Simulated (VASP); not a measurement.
# CuO (P4/nmm) in VASP: notebook, part 2 of 2

VASP 6.6.1. Earlier steps stand in the parts before.

## (4) Single point, PBE

This run uses another cell than the first one, of 11.02 Å³/atom.

Input file INCAR:

```
SYSTEM = CuO
  PREC = Accurate
  ENCUT = 1340
  EDIFF = 1E-6
  ISMEAR = -1
  SIGMA = 0.05
  LREAL = .FALSE.
  LASPH = .TRUE.
  NELM = 120
  ALGO = Normal
  ISIF = 2
  LWAVE = .FALSE.
  LCHARG = .TRUE.
  GGA = PE
  LELF = .TRUE.
  LVHAR = .TRUE.
  NBANDS = 33
  GGA_COMPAT = .FALSE.
```

Input file KPOINTS:

```
Automatic mesh
0
G
  8 8 6
  0 0 0
```

Input file POSCAR:

```
CuO
1.0
    3.1106712801      0.0000000000      0.0000000000
    0.0000000000      3.1106712801      0.0000000000
    0.0000000000      0.0000000000      4.5546168319
Cu O
2 2
Direct
    0.0000000000      0.0000000000      0.0000000000
    0.5000000000      0.5000000000      0.0000000000
    0.5000000000      0.0000000000      0.2670000000
    0.0000000000      0.5000000000      0.7330000000
```

Potentials or basis: VASP PAW PBE potentials, release 64 (Cu_sv_GW, O_h).

Run with:

```
$ cat potpaw_PBE.64/Cu_sv_GW/POTCAR potpaw_PBE.64/O_h/POTCAR > POTCAR
$ mpirun -np 1 vasp_std > vasp.out
```

OUTCAR:

```text
SYSTEM = CuO
   PREC = Accurate
   ENCUT = 1340
   EDIFF = 1E-6
   ISMEAR = -1
   LREAL = .FALSE.
   LASPH = .TRUE.
   NELM = 120
   ISIF = 2
   GGA = PE

 ion  position               nearest neighbor table
   1  0.000  0.000  0.000-   3 1.97   4 1.97   4 1.97   3 1.97   2 2.20   2 2.20   2 2.20   2 2.20

   2  0.500  0.500  0.000-   3 1.97   4 1.97   3 1.97   4 1.97   1 2.20   1 2.20   1 2.20   1 2.20

   3  0.500  0.000  0.267-   1 1.97   2 1.97   2 1.97   1 1.97
   4  0.000  0.500  0.733-   1 1.97   2 1.97   1 1.97   2 1.97

  LATTYP: Found a simple tetragonal cell.
[... 1066 lines left out ...]
  --------------------------------------------------------------------------------------
  -------------------------------------------------------------------------------------
  Total       12.3477499     12.3477499     -0.3252801      0.0000000     -0.0000000     -0.0000000
  in kB      448.8883369    448.8883369    -11.8251875      0.0000000     -0.0000000     -0.0000000
  external PRESSURE =     295.3171621 kB  Pullay stress =       0.0000000 kB

 VOLUME and BASIS-vectors are now :
 -----------------------------------------------------------------------------
  energy-cutoff  :     1340.00
  volume of cell :       44.07
      direct lattice vectors                 reciprocal lattice vectors
     3.110671280  0.000000000  0.000000000     0.321474020  0.000000000  0.000000000
     0.000000000  3.110671280  0.000000000     0.000000000  0.321474020  0.000000000
     0.000000000  0.000000000  4.554616832     0.000000000  0.000000000  0.219557437

 POSITION                                       TOTAL-FORCE (eV/Angst)
 -----------------------------------------------------------------------------------
      0.00000      0.00000      0.00000         0.000000     -0.000000      0.000000
      1.55534      1.55534      0.00000         0.000000      0.000000      0.000000
      1.55534      0.00000      1.21608        -0.000000     -0.000000     -0.073485
      0.00000      1.55534      3.33853         0.000000      0.000000      0.073485
 -----------------------------------------------------------------------------------
    total drift:                               -0.000000     -0.000000     -0.000000

  FREE ENERGIE OF THE ION-ELECTRON SYSTEM (eV)
  ---------------------------------------------------
  free  energy   TOTEN  =       -15.9062785598 eV

  energy  without entropy=      -15.8524308576  energy(sigma->0) =      -15.87935471
```

OSZICAR:

```text
N       E                     dE             d eps       ncg     rms          rms(c)
DAV:   1     0.129856055011E+04    0.12986E+04   -0.49022E+04  5992   0.843E+03
DAV:   2     0.146972219935E+03   -0.11516E+04   -0.11089E+04  6771   0.153E+03
DAV:   3    -0.127917398973E+02   -0.15976E+03   -0.15354E+03  7765   0.619E+02
DAV:   4    -0.221198342028E+02   -0.93281E+01   -0.91250E+01  6703   0.179E+02
DAV:   5    -0.225076663299E+02   -0.38783E+00   -0.38242E+00  7248   0.319E+01    0.195E+01
DAV:   6    -0.236714421476E+02   -0.11638E+01   -0.55048E+01  6952   0.444E+02    0.205E+01
DAV:   7    -0.157828255149E+02    0.78886E+01   -0.20830E+01  6527   0.317E+02    0.528E+00
DAV:   8    -0.159284436518E+02   -0.14562E+00   -0.25057E+00  7584   0.206E+01    0.288E+00
DAV:   9    -0.159059398950E+02    0.22504E-01   -0.67583E-02  7584   0.120E+01    0.565E-01
DAV:  10    -0.159063215386E+02   -0.38164E-03   -0.57720E-03  7344   0.227E+00    0.146E-01
DAV:  11    -0.159063282667E+02   -0.67281E-05   -0.61253E-04  7240   0.109E+00    0.809E-02
DAV:  12    -0.159062734639E+02    0.54803E-04   -0.16098E-04  7384   0.643E-01    0.199E-02
DAV:  13    -0.159062770056E+02   -0.35417E-05   -0.28941E-05  5560   0.108E-01    0.687E-03
DAV:  14    -0.159062784963E+02   -0.14907E-05   -0.12398E-06  3464   0.817E-02    0.161E-03
DAV:  15    -0.159062785598E+02   -0.63528E-07   -0.65994E-07  2992   0.370E-02
   1 F= -.15906279E+02 E0= -.15879355E+02  d E =-.538477E-01
```

stdout:

```text
POSCAR found type information on POSCAR CuO
 POSCAR found :  2 types and       4 ions
 scaLAPACK will be used
 LDA part: xc-table for (Slater+PW92), standard interpolation
 POSCAR, INCAR and KPOINTS ok, starting setup
 FFT: planning ... GRIDC
 FFT: planning ... GRID_SOFT
 FFT: planning ... GRID
 WAVECAR not read
 entering main loop
```

It took 16 min on 1 thread of Intel Xeon Platinum 8259CL at 2.50GHz (Skylake/Cascade Lake), shared host; peak memory 0.51 GiB.

What came out:

```
Free energy            : -15.9063 eV
Pressure               : 29.5 GPa
Largest force          : 0.073 eV/Å
Band gap on the k mesh : zero (bands 25 and 26 overlap by 0.87 eV)
```

Forces on the atoms (eV/Å):
```
Cu   0.000  0.000  0.000
Cu   0.000  0.000  0.000
O    0.000  0.000 -0.073
O    0.000  0.000  0.073
```

Caveat: the stress differs along the axes, from -1 to 45 GPa; semilocal functionals often make such compounds metallic where correlation or magnetic order opens a gap, which also shifts bond lengths. With open d or f shells a metallic result of PBE can be an artefact of self-interaction; +U or a hybrid may open a gap.

## (5) Overview

```csv
level,potentials or basis,U,cell,cutoff (eV),gap on the mesh (eV),pressure (GPa),largest force (eV/Å)
PBEsol+U,"VASP PAW PBE potentials, release 64 (Cu_sv_GW, O)",Cu d U = 4.5 eV,"a = 3.175, b = 3.175, c = 4.650 Å, 4 atoms",820,none,7.2,1.39
PBE,"VASP PAW PBE potentials, release 64 (Cu_sv_GW, O_h)",-,"a = 3.154, b = 3.154, c = 4.618 Å, 4 atoms",1340,none,20.5,0.64
PBE,"VASP PAW PBE potentials, release 64 (Cu_sv_GW, O_h)",-,"a = 3.111, b = 3.111, c = 4.555 Å, 4 atoms",1340,none,29.5,0.07
```

Alike in all rows: task single point; no spin polarisation; k mesh 8 × 8 × 6; smearing fermi-dirac 0.05 eV.

Caveats: semilocal functionals often make such compounds metallic where correlation or magnetic order opens a gap, which also shifts bond lengths (at least some runs); the stress differs along the axes, from -15 to 18 GPa (at least some runs); the PAW data sets were made with another functional, which shifts forces and pressure a little (at least some runs); U without spin polarisation on a metal has little footing (at least some runs); the stress differs along the axes, from -6 to 34 GPa (at least some runs); the stress differs along the axes, from -1 to 45 GPa (at least some runs).

Absolute energies hang on the potentials; compare differences alone.
